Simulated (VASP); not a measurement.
Wanted: the native input for a VASP 6.6.1 run.

- Task: single point
- Functional: PBEsol
- Potentials or basis: VASP PAW PBE potentials, release 64 (Mg, Se)
- Cutoff: 600 eV
- k mesh: 6 × 6 × 6
- Occupations: gaussian, width 0.02 eV
- Spin: no spin polarisation
- Dipole correction: no
- Further INCAR settings: ALGO = Normal; EDIFF = 1e-06; NBANDS = 11

The structure of MgSe lies in POSCAR:

```
MgSe
1.0
    0.0143973059      2.9839004750      2.9464876339
    2.9839004750      0.0143973059      2.9464876339
    2.9982977809      2.9982977809      0.0000000000
Mg Se
1 1
Direct
    0.0009865528      0.0009865528     -0.0009865528
    0.2490134472      0.2490134472      0.2509865528
```

This cell differs from its parent crystal: strained cell.

One way to write it, as run:

INCAR

```
ALGO = Normal
EDIFF = 1E-6
ENCUT = 600
GGA = PS
GGA_COMPAT = F
ISIF = 2
ISMEAR = 0
LASPH = T
LCHARG = F
LREAL = F
LWAVE = F
NBANDS = 11
NELM = 120
PREC = Accurate
SIGMA = 0.02
```

KPOINTS

```
k-points
0
Gamma
  6 6 6
```

Potentials or basis: VASP PAW PBE potentials, release 64 (Mg, Se).

Command:

```console
$ cat potpaw_PBE.64/Mg/POTCAR potpaw_PBE.64/Se/POTCAR > POTCAR
$ mpirun -np 1 vasp_std > vasp.out
```

Results of the run:

The pressure is -0.1 GPa. The band gap on the k mesh is 2.49 eV.

Caveat: the cell differs from its parent crystal (strained cell); the PAW data sets were made with another functional, which shifts forces and pressure a little.

Wall time 34 s on 1 thread of Intel Xeon 8259CL (shared host), peak memory 0.22 GiB.
